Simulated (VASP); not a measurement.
Write the native input for VASP 6.6.1 that does the following.

- Task: relaxation of cell and atoms
- Functional: PBEsol
- Potentials or basis: VASP PAW PBE potentials, release 64 (As, Al)
- Cutoff: 500 eV
- k mesh: 8 × 8 × 8
- Occupations: fermi-dirac, width 0.05 eV
- Spin: no spin polarisation
- Target pressure: 5 GPa
- Dipole correction: no
- Further INCAR settings: ALGO = Normal; EDIFF = 1e-07; IBRION = 2; EDIFFG = -0.02; NSW = 80; ISIF = 3

The structure of AlAs lies in POSCAR:

```
AlAs
1.0
    0.0000000000      2.8304000000      2.8304000000
    2.8304000000      0.0000000000      2.8304000000
    2.8304000000      2.8304000000      0.0000000000
As Al
1 1
Direct
    0.7500000000      0.7500000000      0.7500000000
    0.0000000000      0.0000000000      0.0000000000
```

One way to write it, as run:

INCAR

```
SYSTEM = AlAs
PREC     = Accurate       ! precision mode
ENCUT    = 500            ! plane-wave cutoff, eV
EDIFF    = 1E-7           ! SCF threshold, eV
ISMEAR   = -1             ! smearing method
SIGMA    = 0.05           ! smearing width, eV
LREAL    = .FALSE.        ! projectors in reciprocal space
LASPH    = .TRUE.         ! aspherical terms in the spheres
NELM     = 120            ! most SCF steps
ALGO     = Normal         ! electronic algorithm
ISIF     = 3              ! what is computed and relaxed
LWAVE    = .FALSE.        ! write WAVECAR
LCHARG   = .FALSE.        ! write CHGCAR
GGA      = PS             ! functional
IBRION   = 2              ! ionic algorithm
NSW      = 80             ! ionic steps
EDIFFG   = -0.02          ! ionic threshold
PSTRESS  = 50.0         
GGA_COMPAT= .FALSE.      
NELMIN   = 4
```

KPOINTS

```
Automatic mesh
0
G
  8 8 8
  0 0 0
```

Potentials or basis: VASP PAW PBE potentials, release 64 (As, Al).

Run with:

```console
$ cat potpaw_PBE.64/As/POTCAR potpaw_PBE.64/Al/POTCAR > POTCAR
$ mpirun -np 1 vasp_std > vasp.out
```

It gave:

* Relaxed volume: 21.58 Å³/atom
* Relaxed cell: a = 3.937 Å, b = 3.937 Å, c = 3.937 Å, α = 60.00°, β = 60.00°, γ = 60.00°
* Space group after relaxing (to 0.1 Å): F-43m (No. 216)
* Energy change on relaxing (the run minimises the enthalpy): +19.2 meV/atom
* Ionic steps: 3
* Pressure after relaxing: 5.0 GPa
* Band gap on the k mesh: 1.23 eV (least direct gap 2.37 eV)

Caveat: the cell is relaxed towards a set pressure, so the run minimises the enthalpy, not the energy; the PAW data sets were made with another functional, which shifts forces and pressure a little.

Wall time 65 s on 1 thread of Intel Xeon 8259CL (shared host), peak memory 0.17 GiB.
